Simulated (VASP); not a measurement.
Set up this calculation in VASP 6.6.1, as the native input.

* Task: single point
* Functional: PBE
* Potentials or basis: VASP PAW PBE potentials, release 64 (Zn, O)
* Cutoff: 520 eV
* k mesh: 2 × 2 × 1
* Occupations: gaussian, width 0.02 eV
* Spin: collinear spin, zero start
* Starting moments: [0.0, 0.0, 0.0, 0.0, 0.0, 0.0, 0.0, 0.0, 0.0, 0.0, 0.0, 0.0, 0.0, 0.0, 0.0, 0.0, 0.0, 0.0, 0.0, 0.0, 0.0, 0.0, 0.0, 0.0, 0.0] μB
* Dipole correction: no
* Further INCAR settings: LREAL = Auto; ALGO = Normal; EDIFF = 1e-06; NBANDS = 133

The structure of Zn12O13 lies in POSCAR:

```
Zn12O13
1.0
    6.4986160000      0.0000000000      0.0000000000
    0.0000000000      5.2057090000      0.0000000000
    0.0000000000      0.0000000000     18.5659610000
Zn O
12 13
Direct
    0.2500000000      0.4999999040      0.0538620112
    0.0000000000      0.0000000000      0.1043843085
   -0.0000184655      0.5069541920      0.2079993058
    0.2474160652      0.0057855712      0.2588275931
    0.2588988178      0.4999707052      0.3644722188
   -0.0000300064     -0.0652650772      0.4232200531
    0.7500000000      0.4999999040      0.0538620112
    0.5000000000      0.0000000000      0.1043843085
    0.4999764565      0.5077210424      0.2081486652
    0.7525554672      0.0057974812      0.2588244153
    0.7410444008      0.4999662870      0.3644722188
    0.4999736867      0.0297287075      0.3982088511
    0.0000000000      0.3790100445      0.1043843085
    0.2500000000      0.8790099485      0.0538620112
    0.2492615351      0.3887854661      0.2595764367
   -0.0000147724      0.8864439023      0.2085010305
   -0.0000300064      0.3899659009      0.4150790794
    0.2468168607      0.8863088582      0.3622249341
    0.5000000000      0.3790100445      0.1043843085
    0.7500000000      0.8790099485      0.0538620112
    0.7507023034      0.3887916132      0.2595767599
    0.4999858431      0.8880619335      0.2095474616
    0.4999739945      0.3842247041      0.4141270683
    0.7531218955      0.8863044400      0.3622214331
    0.9999635307      0.5943578483      0.4745218952
```

The input as run:

INCAR

```
SYSTEM = Zn12O13
PREC = Accurate ; ENCUT = 520
EDIFF = 1E-6 ; ISMEAR = 0
SIGMA = 0.02 ; LREAL = Auto
LASPH = .TRUE. ; NELM = 150
ALGO = Normal ; ISIF = 2
LWAVE = .FALSE. ; LCHARG = .FALSE.
ISPIN = 2 ; MAGMOM = 0 0 0 0 0 0 0 0 0 0 0 0 0 0 0 0 0 0 0 0 0 0 0 0 0
LORBIT = 11 ; GGA = PE
NBANDS = 133
```

KPOINTS

```
regular mesh
0
G
  2 2 1
  0 0 0
```

Potentials or basis: VASP PAW PBE potentials, release 64 (Zn, O).

Run with:

```bash
$ cat potpaw_PBE.64/Zn/POTCAR potpaw_PBE.64/O/POTCAR > POTCAR
$ mpirun -np 1 vasp_std > vasp.out
```

Results of the run:

| Property | Result |
| --- | --- |
| Largest force | 1.548 eV/Å |
| Band gap on the k mesh | 0.40 eV |
| Net moment | 0.00 μB per cell |
| Valence electrons inside the program's atomic spheres | Zn 10.71, 10.83, 10.81, 10.82, 10.70, 10.80, 10.87 (each value once); O 4.99, 4.94, 5.01, 4.89, 5.00, 4.83 (each value once) |

Caveat: the k points lie up to 0.60 Å⁻¹ apart; there is no dipole correction, which matters where the two faces differ.

It took 48 min on 1 thread of Intel(R) Xeon(R) Platinum 8259CL CPU @ 2.50GHz (Skylake/Cascade Lake), on a shared host, peak memory 1 GiB.
